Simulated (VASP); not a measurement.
**BN: relaxation of cell and atoms with r2SCAN**

Crystal: BN.

```
B N
1.0
     3.64443    0.01811   -0.01295
    -0.01811   -3.58332   -0.04278
     0.01295   -0.04278   -3.60113
B N
4 4
Direct
  0.99745 0.00103 0.00324
  0.50545 0.50265 0.00084
  0.50328 0.99927 0.50222
  0.00102 0.49806 0.49892
  0.74820 0.74870 0.74768
  0.24970 0.24796 0.74680
  0.24651 0.75001 0.24833
  0.74840 0.25232 0.25197
```

* Program: VASP 6.6.1
* Task: relaxation of cell and atoms
* Functional: r2SCAN
* Potentials or basis: VASP PAW PBE potentials, release 64 (B, N)
* Cutoff: 600 eV
* k mesh: 6 × 6 × 6
* Occupations: gaussian, width 0.05 eV
* Spin: no spin polarisation
* Dipole correction: no
* Further INCAR settings: ALGO = Normal; EDIFF = 1e-07; IBRION = 2; EDIFFG = -0.01; NSW = 100; ISIF = 3

```yaml
Relaxed_volume: 5.90 Å³/atom
Relaxed_cell: a = 3.613 Å, b = 3.613 Å, c = 3.613 Å, α = 90.00°, β = 90.00°, γ = 90.00°
Space_group_after_relaxing_to_0.1_Å: F-43m (No. 216)
Energy_gained_by_relaxing: 12.8 meV/atom
Ionic_steps: 9
Pressure_after_relaxing: 0.0 GPa
Band_gap_on_the_k_mesh: 4.98 eV
```

Forces on the atoms (eV/Å):
```
B    0.002  0.000  0.000
B    0.000  0.002 -0.001
B    0.001 -0.001  0.001
B   -0.001 -0.001 -0.001
N    0.000  0.000  0.001
N   -0.002  0.000  0.000
N    0.000  0.000 -0.001
N   -0.001  0.001  0.000
```

Step by step:
| step | energy change (eV) | largest force (eV/Å) | pressure (GPa) | volume (Å³) |
| --- | --- | --- | --- | --- |
| 1 | 0.0000 | 1.0233 | 1.91 | 47.02 |
| 2 | -0.0161 | 1.4287 | -1.81 | 47.47 |
| 3 | -0.0959 | 0.3051 | -0.68 | 47.26 |
| 4 | -0.0989 | 0.2569 | 0.41 | 47.13 |
| 5 | -0.1017 | 0.0720 | -0.05 | 47.18 |
| 6 | -0.1021 | 0.0375 | 0.09 | 47.17 |
| 7 | -0.1021 | 0.0233 | 0.06 | 47.17 |
| 8 | -0.1021 | 0.0126 | -0.03 | 47.18 |
| 9 | -0.1021 | 0.0021 | 0.01 | 47.18 |

Final structure:
```cif
data_structure
_symmetry_space_group_name_H-M 'P 1'
_symmetry_Int_Tables_number 1
_cell_length_a 3.6133
_cell_length_b 3.6133
_cell_length_c 3.6134
_cell_angle_alpha 89.999
_cell_angle_beta 90.000
_cell_angle_gamma 90.000
_cell_volume 47.18
loop_
_atom_site_label
_atom_site_type_symbol
_atom_site_fract_x
_atom_site_fract_y
_atom_site_fract_z
_atom_site_occupancy
B1 B 0.99998 0.00000 0.00001 1
B2 B 0.50000 0.50001 0.99999 1
B3 B 0.49999 0.99999 0.50001 1
B4 B 0.00001 0.49999 0.50000 1
N1 N 0.75000 0.75000 0.75000 1
N2 N 0.25001 0.25000 0.75000 1
N3 N 0.25000 0.75001 0.24999 1
N4 N 0.75000 0.25000 0.25000 1
```

Levels at points of the mesh, in eV from the valence-band top:
```csv
k point,band 14,band 15,band 16,band 17,band 18,band 19
"(0.00, 0.00, 0.00)",0.00,0.00,0.00,4.98,4.98,4.98
"(0.50, 0.00, 0.00)",-3.13,-3.13,-3.13,7.42,7.42,10.34
"(0.00, 0.50, 0.00)",-3.13,-3.13,-3.13,7.42,7.42,10.34
"(0.50, 0.50, 0.00)",-2.17,-2.17,-2.17,10.44,10.44,10.44
"(0.00, 0.00, 0.50)",-3.13,-3.13,-3.13,7.42,7.42,10.34
"(0.50, 0.00, 0.50)",-2.17,-2.17,-2.17,10.44,10.44,10.44
"(0.00, 0.50, 0.50)",-2.17,-2.17,-2.17,10.44,10.44,10.44
"(0.50, 0.50, 0.50)",-2.02,-2.02,-2.02,10.80,10.80,10.80
```

It took 59 min on 1 thread of Intel(R) Xeon(R) Platinum 8375C CPU @ 2.90GHz (Ice Lake) (shared host), peak memory 0.24 GiB.

Caveat: the PAW data sets were made with another functional, which shifts forces and pressure a little. A k mesh can miss the band edges.
